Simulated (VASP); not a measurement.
# Si4BW (P4/mmm) in VASP: further runs, part 3 of 3

VASP 6.6.1. The steps go on from the part before.

**5. Single point, PBE**

Contents of INCAR:

```
SYSTEM = Si4BW
  PREC = Accurate
  ENCUT = 520
  EDIFF = 1E-6
  ISMEAR = 0
  SIGMA = 0.1
  LREAL = .FALSE.
  LASPH = .TRUE.
  NELM = 60
  ALGO = Normal
  ISIF = 2
  LWAVE = .FALSE.
  LCHARG = .FALSE.
  GGA = PE
  NBANDS = 26
```

Contents of KPOINTS:

```
Automatic mesh
0
G
  4 4 6
  0 0 0
```

Contents of POSCAR:

```
Si4BW
1.0
    5.5339265223      0.0000000000      0.0000000000
    0.0000000000      5.5339265223      0.0000000000
    0.0000000000      0.0000000000      3.1015437732
Si B W
4 1 1
Direct
    0.2506378540      0.2506378540      0.0000000000
    0.7493621460      0.7493621460      0.0000000000
    0.7493621460      0.2506378540      0.0000000000
    0.2506378540      0.7493621460      0.0000000000
    0.5000000000      0.5000000000      0.0000000000
    0.0000000000      0.0000000000      0.5000000000
```

Potentials or basis: VASP PAW PBE potentials, release 64 (Si, B, W_sv).

Started as:

```console
cat potpaw_PBE.64/Si/POTCAR potpaw_PBE.64/B/POTCAR potpaw_PBE.64/W_sv/POTCAR > POTCAR
mpirun -np 1 vasp_std > vasp.out
```

OUTCAR:

```text
SYSTEM = Si4BW
   PREC = Accurate
   ENCUT = 520
   EDIFF = 1E-6
   ISMEAR = 0
   LREAL = .FALSE.
   LASPH = .TRUE.
   NELM = 60
   ISIF = 2
   GGA = PE

 ion  position               nearest neighbor table
   1  0.251  0.251  0.000-   5 1.95   6 2.50   6 2.50   4 2.76   3 2.76   4 2.77   3 2.77
   2  0.749  0.749  0.000-   5 1.95   6 2.50   6 2.50   4 2.76   3 2.76   3 2.77   4 2.77
   3  0.749  0.251  0.000-   5 1.95   6 2.50   6 2.50   2 2.76   1 2.76   1 2.77   2 2.77
   4  0.251  0.749  0.000-   5 1.95   6 2.50   6 2.50   2 2.76   1 2.76   1 2.77   2 2.77
   5  0.500  0.500  0.000-   1 1.95   2 1.95   3 1.95   4 1.95
   6  0.000  0.000  0.500-   1 2.50   2 2.50   3 2.50   4 2.50   1 2.50   2 2.50   3 2.50   4 2.50

  LATTYP: Found a simple tetragonal cell.
 ALAT       =     5.5339265223
 C/A-ratio  =     0.5604598761

  Lattice vectors:

 A1 = (   5.5339265223,   0.0000000000,   0.0000000000)
 A2 = (   0.0000000000,   5.5339265223,   0.0000000000)
 A3 = (   0.0000000000,   0.0000000000,   3.1015437732)

Analysis of symmetry for initial positions (statically):
=====================================================================
 Subroutine PRICEL returns:
 Original cell was already a primitive cell.

 Routine SETGRP: Setting up the symmetry group for a
 simple tetragonal supercell.

 Subroutine GETGRP returns: Found 16 space group operations
 (whereof 16 operations were pure point group operations)
 out of a pool of 16 trial point group operations.

The static configuration has the point symmetry D_4h.

Analysis of symmetry for dynamics (positions and initial velocities):
=====================================================================
 Subroutine PRICEL returns:
 Original cell was already a primitive cell.

 Routine SETGRP: Setting up the symmetry group for a
 simple tetragonal supercell.

 Subroutine GETGRP returns: Found 16 space group operations
[... 130 lines left out ...]
     AMIX_MAG =   1.60;   BMIX_MAG =  1.00
  volume/ion in A,a.u.               =      15.83       106.83
  Fermi-wavevector in a.u.,A,eV,Ry     =   1.150883  2.174854 18.021354  1.324532
  Thomas-Fermi vector in A             =   2.287544
   LORBIT       =      0    0 simple, 1 ext, 2 COOP (PROOUT), +10 PAW based schemes
   GGA     = PE    functional components
   LHFCALC =     F    Hartree Fock is set to
   AEXX    =    0.0000 exact exchange contribution
   IVDW    =     0    specifies the selected vdW correction
   LEPSILON=     F    determine dielectric tensor
   LRPA    =     F    only Hartree local field effects (RPA)
 non-spin polarized calculation
 Gauss-broadening in eV      SIGMA  =   0.10
  energy-cutoff  :      520.00
  volume of cell :       94.98
 maximum number of plane-waves:      2596
 NGX is ok and might be reduce to    42

 number of electron      32.9999999 magnetization

 Free energy of the ion-electron system (eV)
  ---------------------------------------------------
  ext. energy  EPLUGINS =         0.00000000
  ---------------------------------------------------
  free energy    TOTEN  =       -38.34353045 eV

  energy without entropy =      -38.31818060  energy(sigma->0) =      -38.33085552

 E-fermi :   7.6066     XC(G=0): -10.7475

 val. band max:        7.6055358260   @ k =   0.2500   0.2500   0.5000
 cond. band min:       7.6077870273   @ k =   0.0000   0.0000   0.3333
 fundamental gap:      0.0022512013
 Fermi energy:         7.6066069806

 k-point     1 :       0.0000    0.0000    0.0000
  band No.  band energies     occupation
      1     -65.6454      2.00000
      2     -29.9939      2.00000
      3     -29.9939      2.00000
      4     -29.9305      2.00000
      5      -5.2579      2.00000
      6      -1.3379      2.00000
[... 685 lines left out ...]
     25      13.3722      0.00000
     26      14.0773      0.00000

------------------------ aborting loop because EDIFF is reached ----------------------------------------

  FORCE on cell =-STRESS in cart. coord.  units (eV):
  Direction    XX          YY          ZZ          XY          YZ          ZX
  --------------------------------------------------------------------------------------
  -------------------------------------------------------------------------------------
  Total       -0.0757076     -0.0757076     -0.0001648      0.0000000     -0.0000000     -0.0000000
  in kB       -1.2770422     -1.2770422     -0.0027794      0.0000000     -0.0000000     -0.0000000
  external PRESSURE =      -0.8522880 kB  Pullay stress =       0.0000000 kB

 VOLUME and BASIS-vectors are now :
 -----------------------------------------------------------------------------
  energy-cutoff  :      520.00
  volume of cell :       94.98
      direct lattice vectors                 reciprocal lattice vectors
     5.533926522  0.000000000  0.000000000     0.180703520  0.000000000  0.000000000
     0.000000000  5.533926522  0.000000000     0.000000000  0.180703520  0.000000000
     0.000000000  0.000000000  3.101543773     0.000000000  0.000000000  0.322420083

 POSITION                                       TOTAL-FORCE (eV/Angst)
 -----------------------------------------------------------------------------------
      1.38701      1.38701      0.00000         0.012055      0.012055      0.000000
      4.14692      4.14692      0.00000        -0.012055     -0.012055      0.000000
      4.14692      1.38701      0.00000        -0.012055      0.012055     -0.000000
      1.38701      4.14692      0.00000         0.012055     -0.012055      0.000000
      2.76696      2.76696      0.00000        -0.000000      0.000000      0.000000
      0.00000      0.00000      1.55077        -0.000000      0.000000      0.000000
 -----------------------------------------------------------------------------------
    total drift:                               -0.000000     -0.000000      0.000000

  FREE ENERGIE OF THE ION-ELECTRON SYSTEM (eV)
  ---------------------------------------------------
  free  energy   TOTEN  =       -38.3435304500 eV

  energy  without entropy=      -38.3181805999  energy(sigma->0) =      -38.33085552
```

It took 34 s on 1 thread of Intel Xeon Platinum 8488C (Sapphire Rapids), shared host; peak memory 0.22 GiB.

Results:

* Free energy: -38.3435 eV
* Pressure: -0.1 GPa
* Largest force: 0.017 eV/Å
* Band gap on the k mesh: zero (an odd number of electrons rules out a gap without spin polarisation)

Forces in eV/Å, atoms in the order of the input:
```
Si   0.012  0.012  0.000
Si  -0.012 -0.012  0.000
Si  -0.012  0.012  0.000
Si   0.012 -0.012  0.000
B    0.000  0.000  0.000
W    0.000  0.000  0.000
```

Caveat: spin-orbit coupling is left out, which moves the levels of the heavy elements; an odd number of electrons without spin polarisation forces a metal; a magnetic or distorted state may lie lower.

**6. Summary**

| cell | k mesh | cutoff (eV) | smearing | gap on the mesh (eV) | pressure (GPa) | largest force (eV/Å) |
| --- | --- | --- | --- | --- | --- | --- |
| a = 3.045, b = 5.572, c = 11.143 Å, 12 atoms, atomic positions A | 8 × 4 × 2 | 500 | gaussian 0.2 eV | none | -0.1 | 0.02 |
| a = 3.827, b = 3.827, c = 5.757 Å, 6 atoms, atomic positions B | 4 × 4 × 4 | 520 | gaussian 0.1 eV | none | 154.9 | 6.51 |
| a = 5.547, b = 5.547, c = 3.098 Å, 6 atoms, atomic positions C | 4 × 4 × 4 | 520 | gaussian 0.1 eV | none | 0.1 | 0.02 |
| a = 5.534, b = 5.534, c = 3.102 Å, 6 atoms, atomic positions D | 4 × 4 × 6 | 520 | gaussian 0.1 eV | none | -0.1 | 0.02 |

Alike in all rows: task single point; level PBE; potentials or basis VASP PAW PBE potentials, release 64 (Si, B, W_sv); no spin polarisation.

Caveats: some runs use coarse meshes; spin-orbit coupling is left out, which moves the levels of the heavy elements; an odd number of electrons without spin polarisation forces a metal (at least some runs); a magnetic or distorted state may lie lower (at least some runs).

Absolute energies hang on the potentials; compare differences alone.

The gap in the log of VASP goes by the Fermi energy; the results here count the filled bands.